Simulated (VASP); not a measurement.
# LiH20ClO10 in VASP: a series of runs, part 2 of 2

VASP 6.6.1. The steps go on from the part before.

## 3. Single point, PBE+D3(BJ)

Input file INCAR:

```
SYSTEM = LiH20ClO10
PREC     = Accurate       ! precision mode
ENCUT    = 650            ! plane-wave cutoff, eV
EDIFF    = 1E-6           ! SCF threshold, eV
ISMEAR   = -1             ! smearing method
SIGMA    = 0.05           ! smearing width, eV
LREAL    = Auto         
LASPH    = .True.         ! aspherical terms in the spheres
NELM     = 120            ! most SCF steps
ALGO     = Normal         ! electronic algorithm
ISIF     = 2              ! what is computed and relaxed
LWAVE    = .False.        ! write WAVECAR
LCHARG   = .True.         ! write CHGCAR
GGA      = PE             ! functional
IVDW     = 12             ! dispersion correction
LELF     = .True.         ! ELF
LVHAR    = .True.       
NBANDS   = 67             ! bands
GGA_COMPAT= .False.
```

Input file KPOINTS:

```
regular mesh
0
Gamma
  1 1 1
  0 0 0
```

Input file POSCAR:

```
LiH20ClO10
1.0
    7.0067960000      0.0000000000      0.0000000000
    0.0000000000      7.0067960000      0.0000000000
    0.0000000000      0.0000000000      7.0067960000
O H Li Cl
10 20 1 1
Direct
    0.0814780393      0.0435291680      0.3414542110
    0.8857543448      0.3412115894      0.4582836435
    0.2101531142      0.8628051966      0.7689391842
    0.6507824689      0.6474428541      0.8121258276
    0.7375553677      0.8005228067      0.4043931063
    0.1834932828      0.4780787110      0.7152341812
    0.3621626775      0.3414827547      0.0807644464
    0.4960755244      0.8664587923      1.0904556091
    0.7915458078      0.2059571879      1.0448570217
    0.2120369995      0.6327285681      0.3085147620
    0.1949678569      0.1185277836      0.2955559146
    0.0046811695      0.1526232532      0.4072046624
    0.7662132592      0.3063454395      0.5193957409
    0.9826745348      0.3814867737      0.5568450972
    0.2771737610      0.9552440231      0.6851919194
    0.2775448293      0.8607928645      0.8915629911
    0.7004199922      0.6860625027      0.6857342500
    0.7560945117      0.5698610321      0.8592800475
    0.6833080341      0.8881092014      0.5025977637
    0.6284755543      0.7901471657      0.3115118522
    0.2166182660      0.6229666170      0.7282501160
    0.3030200965      0.4113863169      0.6690647195
    0.5005140723      0.3312212886      0.0604698638
    0.3096993262      0.4061485449     -0.0307130392
    0.5257181742      1.0063658197      1.0889142484
    0.5618545195      0.8119402934      0.9767659855
    0.8789038528      0.1818662910      1.1582326644
    0.8278105999      0.1280185694      0.9371615786
    0.3167924398      0.7207716623      0.2843953213
    0.2762460902      0.5195384595      0.2373124606
    0.9992869780      0.7808561859      0.3638039412
    0.5113606847      0.1503540277      0.5761977372
```

Potentials or basis: VASP PAW PBE potentials, release 64 (O, H, Li_sv, Cl).

Run with:

```console
$ cat potpaw_PBE.64/O/POTCAR potpaw_PBE.64/H/POTCAR potpaw_PBE.64/Li_sv/POTCAR potpaw_PBE.64/Cl/POTCAR > POTCAR
$ mpirun -np 1 vasp_gam > vasp.out
```

OUTCAR:

```text
SYSTEM = LiH20ClO10
   PREC = Accurate
   ENCUT = 650
   EDIFF = 1E-6
   ISMEAR = -1
   LREAL = Auto
   LASPH = .True.
   NELM = 120
   ISIF = 2
   GGA = PE
   IVDW = 12
 IVDW          = 12

 ion  position               nearest neighbor table
   1  0.081  0.044  0.341-  11 1.01  12 1.04  31 1.93
   2  0.886  0.341  0.458-  13 0.97  14 1.01
   3  0.210  0.863  0.769-  16 0.98  15 0.99
   4  0.651  0.647  0.812-  18 0.97  17 0.99
   5  0.738  0.801  0.404-  19 1.00  20 1.01  31 1.86
[... 325 lines left out ...]
  Total      -5.91782    -5.99050    -4.50371     1.08981    -0.70770    -0.83263
  in kB     -27.56220   -27.90073   -20.97599     5.07580    -3.29612    -3.87795
  external pressure =      -25.48 kB  Pullay stress =        0.00 kB

 VOLUME and BASIS-vectors are now :
 -----------------------------------------------------------------------------
  energy-cutoff  :      650.00
  volume of cell :      344.00
      direct lattice vectors                 reciprocal lattice vectors
     7.006796000  0.000000000  0.000000000     0.142718584  0.000000000  0.000000000
     0.000000000  7.006796000  0.000000000     0.000000000  0.142718584  0.000000000
     0.000000000  0.000000000  7.006796000     0.000000000  0.000000000  0.142718584

 POSITION                                       TOTAL-FORCE (eV/Angst)
 -----------------------------------------------------------------------------------
      0.57090      0.30500      2.39250         0.457433      1.609103     -0.077212
      6.20630      2.39080      3.21110         1.697443      0.450744      0.171875
      1.47250      6.04550      5.38780        -0.224344     -0.223004     -0.119170
      4.55990      4.53650      5.69040         0.602918      0.127649     -0.491165
      5.16790      5.60910      2.83350        -1.080137     -0.145225      0.446190
      1.28570      3.34980      5.01150         1.331649      0.606033      0.225096
[... 24 lines left out ...]
      7.00180      5.47130      2.54910         0.171691      0.115950     -0.081850
      3.58300      1.05350      4.03730        -0.086883     -0.135605      0.181243
 -----------------------------------------------------------------------------------
    total drift:                               -0.005162      0.010288      0.006060

  FREE ENERGIE OF THE ION-ELECTRON SYSTEM (eV)
  ---------------------------------------------------
  free  energy   TOTEN  =      -154.7252577746 eV

  energy  without entropy=     -154.7252577746  energy(sigma->0) =     -154.72525777
```

It took 70 s on 1 thread of Intel Xeon 8481C, shared host; peak memory 0.46 GiB.

What came out:

```yaml
Free_energy: -154.7253 eV
Pressure: -2.5 GPa
Largest_force: 2.174 eV/Å
Band_gap_on_the_k_mesh: 3.99 eV
Dispersion_energy_per_atom: -0.041 eV
```

Forces in eV/Å, atoms in the order of the input:
```
O    0.457  1.609 -0.077
O    1.697  0.451  0.172
O   -0.224 -0.223 -0.119
O    0.603  0.128 -0.491
O   -1.080 -0.145  0.446
O    1.332  0.606  0.225
O    0.209  0.075  0.670
O    0.015  0.963 -0.036
O    0.056  0.337  1.382
O    1.406 -1.237 -1.103
H   -0.718 -0.958  0.319
H    0.168 -0.731 -0.424
H   -0.696 -0.304  0.429
H   -0.621  0.125 -0.300
H    0.174 -0.133  0.372
H    0.111  0.377 -0.101
H   -0.480 -0.140  0.210
H   -0.063 -0.208  0.302
H    0.058  0.382 -0.575
H    0.860  0.207  0.147
H   -0.452 -1.411 -0.474
H   -0.996  0.566  0.176
H   -0.116  0.041  0.011
H   -0.227 -0.110 -0.657
H   -0.052 -1.019  0.053
H    0.084 -0.161  0.138
H   -0.794 -0.036 -1.565
H    0.417 -0.224  0.012
H   -0.064  0.722  0.034
H   -1.148  0.473  0.725
Li   0.172  0.116 -0.082
Cl  -0.087 -0.136  0.181
```

Stress tensor (GPa, compression positive):
```
-2.76  0.51 -0.39
 0.51 -2.79 -0.33
-0.39 -0.33 -2.10
```

Caveat: the k points lie up to 0.90 Å⁻¹ apart; the atoms stand as in a frame of molecular dynamics.
